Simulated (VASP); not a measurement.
Crystal: MgRe.

```xyz
2
Lattice="3.3572 0.0000 0.0000 0.0000 3.3572 0.0000 0.0000 0.0000 3.3572" Properties=species:S:1:pos:R:3 pbc="T T T"
Mg    0.0000    0.0000    0.0000
Re    1.6786    1.6786    1.6786
```

The cell was generated, and may not be a known phase.

| Item | Value |
| --- | --- |
| Program | VASP 6.6.1 |
| Task | relaxation of cell and atoms |
| Functional | PBE |
| Potentials or basis | VASP PAW PBE potentials, release 64 (Mg, Re) |
| Cutoff | 600 eV |
| k mesh | 6 × 6 × 6 |
| Occupations | gaussian, width 0.2 eV |
| Spin | no spin polarisation |

At the start: pressure -16.2 GPa; volume 18.92 Å³/atom.

Question: Where does the relaxation end?

Answer: Over 3 steps the energy falls by 168.8 meV/atom and the volume is 16.10 Å³/atom (-14.9 %); space group Pm-3m (No. 221, to 0.1 Å) before and after.

The path:
```
step  energy change (eV)  largest force (eV/Å)  pressure (GPa)  volume (Å³)
   1              0.0000                0.0000          -16.24        37.84
   2             -0.0843                0.0000           23.81        28.28
   3             -0.3376                0.0000           -0.41        32.20
```

Final structure:
```cif
data_structure
_symmetry_space_group_name_H-M 'P 1'
_symmetry_Int_Tables_number 1
_cell_length_a 3.1812
_cell_length_b 3.1812
_cell_length_c 3.1812
_cell_angle_alpha 90.000
_cell_angle_beta 90.000
_cell_angle_gamma 90.000
_cell_volume 32.20
loop_
_atom_site_label
_atom_site_type_symbol
_atom_site_fract_x
_atom_site_fract_y
_atom_site_fract_z
_atom_site_occupancy
Mg1 Mg 0.00000 0.00000 0.00000 1
Re1 Re 0.50000 0.50000 0.50000 1
```

Time and hardware: the PBE cell relaxation behind this (2 atoms in its input) took 19 s (wall time) on one MPI rank of Intel Xeon (Emerald Rapids). Launch command: `mpirun -np 1 vasp_std > vasp.out`. The host was shared with other jobs, which can slow a run.
